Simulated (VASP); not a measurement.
Here is a VASP 6.6.1 calculation.

The input POSCAR:

```
MgZn2O3
1.0
    3.0526000000      0.0000000000      0.0000000000
   -1.5263000000      2.6436300000      0.0000000000
    0.0000000000      0.0000000000      7.4520400000
Mg Zn O
1 2 3
Direct
    0.0868880742      0.0973055987      0.0049519326
    0.5291087033      0.7758404164      0.6886963838
    0.6813300650      0.2573105919      0.3602761123
    0.2423732655      0.7145958398      0.1925670018
    0.7095514538      0.3455865609      0.8722110992
    0.1505758393      0.1151273060      0.5436238936
```

INCAR.step1

```
  PREC = Accurate
  ENCUT = 520
  ISMEAR = -1
  SIGMA = 0.15
  LREAL = False
  LASPH = True
  NELM = 60
  NBANDS = 31
  GGA = PE
  ALGO = Normal
  EDIFF = 1E-4
  LWAVE = True
  LCHARG = False
```

INCAR.step2

```
  PREC = Accurate
  ENCUT = 520
  EDIFF = 1E-7
  ISMEAR = -1
  SIGMA = 0.15
  LREAL = False
  LASPH = True
  NELM = 60
  ALGO = Normal
  ISIF = 2
  LWAVE = False
  LCHARG = False
  METAGGA = R2SCAN
  LMIXTAU = True
  NBANDS = 31
  ISTART = 1
```

KPOINTS

```
regular mesh
0
Gamma
  3 3 1
```

Potentials or basis: VASP PAW PBE potentials, release 64 (Mg, Zn, O).

The run is started by

```bash
$ cat potpaw_PBE.64/Mg/POTCAR potpaw_PBE.64/Zn/POTCAR potpaw_PBE.64/O/POTCAR > POTCAR
$ cp INCAR.step1 INCAR
$ mpirun -np 1 vasp_std > vasp.out
$ cp INCAR.step2 INCAR
$ mpirun -np 1 vasp_std > vasp.out
```

Task: What does it give for the largest force?

Result: 1.936 eV/Å.

Task: What does it give for the band gap on the k mesh?

Result: 1.99 eV, direct.

Task: Predict the pressure.

Result: 2.7 GPa.

Stress tensor (GPa, compression positive):
```
 5.09  3.03  1.24
 3.03 -0.26 -1.34
 1.24 -1.34  3.28
```

Caveat: the k points lie up to 0.84 Å⁻¹ apart; the PAW data sets were made with another functional, which shifts forces and pressure a little. r2SCAN opens gaps a little over a GGA but as a rule still falls short of measured ones.

Run time: the r2SCAN single point behind this (6 atoms in its input) took 3.5 min (wall time) on one MPI rank of AMD EPYC 7R13. The host was shared with other jobs.
